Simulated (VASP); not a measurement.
Set up this calculation in VASP 6.6.1, as the native input.

| Property | Result |
| --- | --- |
| Task | single point |
| Functional | PBEsol |
| Potentials or basis | VASP PAW PBE potentials, release 64 (Pt) |
| Cutoff | 520 eV |
| k mesh | 12 × 9 × 1 |
| Occupations | fermi-dirac, width 0.1 eV |
| Spin | no spin polarisation |
| Dipole correction | yes |
| k mesh for the DOS | 18 × 14 × 1 |
| Occupations for the DOS | tetrahedron |
| Further INCAR settings | ALGO = Normal; EDIFF = 1e-06; NBANDS = 33 |

Pt, a slab with vacuum:

```
CELL_PARAMETERS angstrom
2.77167 0.00000 0.00000
0.00000 3.91973 0.00000
0.00000 0.00000 21.54330
ATOMIC_POSITIONS crystal
Pt 0.00000 0.00000 0.37134
Pt 0.50000 0.50000 0.43567
Pt 0.00000 0.00000 0.50000
Pt 0.50000 0.50000 0.56433
Pt 0.00000 0.00000 0.62866
```

One way to write it, as run:

POSCAR

```
Pt
1.0
    2.7716650196      0.0000000000      0.0000000000
    0.0000000000      3.9197262610      0.0000000000
    0.0000000000      0.0000000000     21.5433000000
Pt
5
Direct
    0.0000000000      0.0000000000      0.3713444543
    0.5000000000      0.5000000000      0.4356722270
    0.0000000000      0.0000000000      0.5000000000
    0.5000000000      0.5000000000      0.5643277730
    0.0000000000      0.0000000000      0.6286555457
```

INCAR.step1

```
PREC = Accurate
ENCUT = 520
EDIFF = 1E-6
ISMEAR = -1
SIGMA = 0.1
LREAL = False
LASPH = True
NELM = 80
ALGO = Normal
ISIF = 2
LWAVE = False
LCHARG = True
LMAXMIX = 4
LDIPOL = True
IDIPOL = 3
DIPOL = 0.5 0.5 0.500
GGA = PS
NBANDS = 33
```

KPOINTS.step1

```
regular mesh
0
Gamma
  12 9 1
```

INCAR.step2

```
PREC = Accurate
ENCUT = 520
EDIFF = 1E-6
ISMEAR = -5
SIGMA = 0.1
LREAL = False
LASPH = True
NELM = 80
ALGO = Normal
ISIF = 2
LWAVE = False
LCHARG = False
LMAXMIX = 4
LDIPOL = True
IDIPOL = 3
DIPOL = 0.5 0.5 0.500
GGA = PS
LORBIT = 11
NBANDS = 33
NEDOS = 2001
ICHARG = 11
```

KPOINTS.step2

```
regular mesh
0
Gamma
  18 14 1
```

Potentials or basis: VASP PAW PBE potentials, release 64 (Pt).

The run is started by

```bash
$ cat potpaw_PBE.64/Pt/POTCAR > POTCAR
$ cp INCAR.step1 INCAR
$ cp KPOINTS.step1 KPOINTS
$ mpirun -np 1 vasp_std > vasp.out
$ cp INCAR.step2 INCAR
$ cp KPOINTS.step2 KPOINTS
$ mpirun -np 1 vasp_std > vasp.out
```

Results of the run:

```
Valence electrons inside the program's atomic spheres : Pt 9.04, 9.17, 9.25 (each value once)
```

Run time: 6.8 min on 1 thread of Intel(R) Xeon(R) 6975P-C (Granite Rapids) (shared host), peak memory 0.6 GiB.
